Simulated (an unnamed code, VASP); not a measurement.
## One calculation of ScAl3As4, two programs

File INCAR:

```
SYSTEM = ScAl3As4
  ALGO = Normal
  EDIFF = 1E-7
  EDIFFG = -0.08
  ENCUT = 500
  GGA = PE
  GGA_COMPAT = .False.
  IBRION = 2
  ISIF = 3
  ISMEAR = 0
  LASPH = .True.
  LCHARG = .False.
  LREAL = .False.
  LWAVE = .False.
  NELM = 120
  NELMIN = 4
  NSW = 36
  PREC = Accurate
  SIGMA = 0.2
```

KPOINTS

```
k-points
0
Gamma
  3 3 3
  0 0 0
```

POSCAR

```
ScAl3As4
1.0
    5.3500000000      0.0000000000      0.0000000000
    0.0000000000      5.3500000000      0.0000000000
    0.0000000000      0.0000000000      5.3500000000
Sc Al As
1 3 4
Direct
    0.0000000000      0.0000000000      0.0000000000
    0.5000000000      0.0000000000      0.5000000000
    0.0000000000      0.5000000000      0.5000000000
    0.5000000000      0.5000000000      0.0000000000
    0.7400000000      0.7400000000      0.2600000000
    0.7400000000      0.2600000000      0.7400000000
    0.2600000000      0.7400000000      0.7400000000
    0.2600000000      0.2600000000      0.2600000000
```

Input for the unnamed code:

```yaml
crystal:
  lattice:
    - [5.35, 0.0, 0.0]
    - [0.0, 5.35, 0.0]
    - [0.0, 0.0, 5.35]
  atoms:
    - { symbol: Sc, position: [0.0, 0.0, 0.0] }
    - { symbol: Al, position: [0.5, 0.0, 0.5] }
    - { symbol: Al, position: [0.0, 0.5, 0.5] }
    - { symbol: Al, position: [0.5, 0.5, 0.0] }
    - { symbol: As, position: [0.74, 0.74, 0.26] }
    - { symbol: As, position: [0.74, 0.26, 0.74] }
    - { symbol: As, position: [0.26, 0.74, 0.74] }
    - { symbol: As, position: [0.26, 0.26, 0.26] }
basis:
  ecutwfc: 420
kpoints:
  mp_grid: { grid: [3, 3, 3] }
hamiltonian:
  xc: pbe
scf:
  occupations: { method: gaussian, width: 0.2 }
  lower_state_search: "off"
output:
  forces: true
  stress: true
  eigenvalues: true
relax:
  adjacent_minimum: "off"
  f_tol: 0.08
  max_steps: 16
  cell: { stress_tol: 0.8 }
```

Alike in both runs: task relaxation of cell and atoms; functional PBE; k mesh 3 × 3 × 3; occupations gaussian, width 0.2 eV; no spin polarisation.

|  | VASP | unnamed code |
| --- | --- | --- |
| version | VASP 6.6.1 | unnamed code |
| potentials or method | VASP PAW PBE potentials, release 64 (Sc_sv, Al, As) | scalar-relativistic, plane waves, PAW |
| plane-wave cutoff (eV) | 500 | 420 |
| valence electrons in the cell | 40 | 80 |

```csv
,VASP,unnamed code,unnamed code less VASP
"gap on the k mesh at the Fermi level, each at its own relaxed structure (eV)",1.66,1.67,+0.012
relaxed volume (Å³/atom),24.83,24.64,-0.189
relaxed length of the cell vector where the two differ most in proportion (Å),5.835,5.820,-0.0149
```

VASP's potentials hold 40 valence electrons a cell and the unnamed code's 80, so a difference there can come from the potentials and not from the codes.

Noted on VASP's run: the volume moved by over 15 %.

How long it took:

|  | unnamed code | VASP |
| --- | --- | --- |
| wall time | 32 s | not given |
| run on | 1 thread | 1 core |
| processor | Arm Neoverse N1 | Intel Xeon 6975P-C (Granite Rapids) |
| launch command | `dft run input.yaml --threads 1 --pin off --max-ram 2560MiB --backend cpu --events-out ev --progress --plain --runs-dir out` | `mpirun -np 1 vasp_std > vasp.out` |

Each run was timed once on a host shared with other jobs, which can slow it. The unnamed code's time covers its whole relaxation, of 5 steps. The unnamed code was a development build.
